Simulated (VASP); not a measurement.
Crystal: K3LuN2.

```
K Lu N
1.0
     6.07269    0.00000    0.00000
    -3.03634    5.25910    0.00000
     0.00000    0.00000    5.72232
K Lu N
3 1 2
Direct
  0.50000 0.00000 0.50000
  0.00000 0.50000 0.50000
  0.50000 0.50000 0.50000
  0.00000 0.00000 0.00000
  0.00000 0.00000 0.65050
  0.00000 0.00000 0.34950
```

The cell was generated, and may not be a known phase.

```yaml
Program: VASP 6.6.1
Task: relaxation of cell and atoms
Functional: PBE
Potentials_or_basis: VASP PAW PBE potentials, release 64 (K_sv, Lu, N_h)
Cutoff: 1330 eV
k_mesh: 3 × 3 × 4
Occupations: gaussian, width 0.1 eV
Spin: no spin polarisation
```

At the start: pressure 0.2 GPa; volume 30.46 Å³/atom.

How do energy, volume and symmetry change on relaxing?

Over 22 steps the energy falls by 259.7 meV/atom and the volume is 40.70 Å³/atom (+33.6 %); space group P6/mmm (No. 191, to 0.1 Å) before and after.

Step by step:
| step | energy change (eV) | largest force (eV/Å) | pressure (GPa) | volume (Å³) |
| --- | --- | --- | --- | --- |
| 1 | 0.0000 | 4.7495 | 0.18 | 182.75 |
| 2 | -1.0785 | 3.0382 | 0.42 | 183.65 |
| 3 | -1.1661 | 0.4163 | -0.67 | 183.47 |
| 4 | -1.1720 | 0.0025 | -0.68 | 183.50 |
| 5 | -1.1724 | 0.2299 | -0.60 | 183.51 |
| 6 | -1.1485 | 4.2914 | 3.48 | 180.50 |
| 7 | -1.2607 | 1.6943 | 1.18 | 182.09 |
| 8 | -1.3213 | 1.3098 | 1.80 | 184.44 |
| 9 | -1.3387 | 0.3609 | 1.46 | 183.71 |
| 10 | -1.3826 | 0.3526 | 1.10 | 188.52 |
| 11 | -1.4655 | 0.4216 | 0.09 | 203.37 |
| 12 | -1.5016 | 0.6391 | -1.06 | 234.96 |
| 13 | -1.5261 | 0.0945 | -0.74 | 238.48 |
| 14 | -1.5392 | 0.7209 | -0.32 | 242.77 |
| 15 | -1.5513 | 0.3576 | -0.23 | 243.33 |
| 16 | -1.5576 | 0.1253 | -0.20 | 244.07 |
| 17 | -1.5576 | 0.1540 | -0.24 | 244.11 |
| 18 | -1.5576 | 0.2118 | -0.06 | 244.20 |
| 19 | -1.5576 | 0.1906 | -0.06 | 244.16 |
| 20 | -1.5580 | 0.0165 | 0.14 | 244.15 |
| 21 | -1.5580 | 0.0502 | 0.03 | 244.15 |
| 22 | -1.5581 | 0.0118 | 0.02 | 244.23 |

Final structure:
```
CELL_PARAMETERS angstrom
7.20713 0.00000 0.00000
-3.60357 6.24156 0.00000
0.00000 0.00000 5.42922
ATOMIC_POSITIONS crystal
K 0.50000 0.00000 0.50000
K 0.00000 0.50000 0.50000
K 0.50000 0.50000 0.50000
Lu 0.00000 0.00000 0.00000
N 0.00000 0.00000 0.61454
N 0.00000 0.00000 0.38546
```

Caveat: the k points lie up to 0.34 Å⁻¹ apart in the final cell, too coarse for converged energies and pressures of a metal; the volume moved by over 15 % at a fixed basis, so the end points are rough.

Run time: the PBE cell relaxation behind this (6 atoms in its input) needed 1.8 h on one MPI rank of Intel Xeon 6975P-C (Granite Rapids). The command was `mpirun -np 1 vasp_std > vasp.out`. The host was shared with other jobs, which can slow a run.
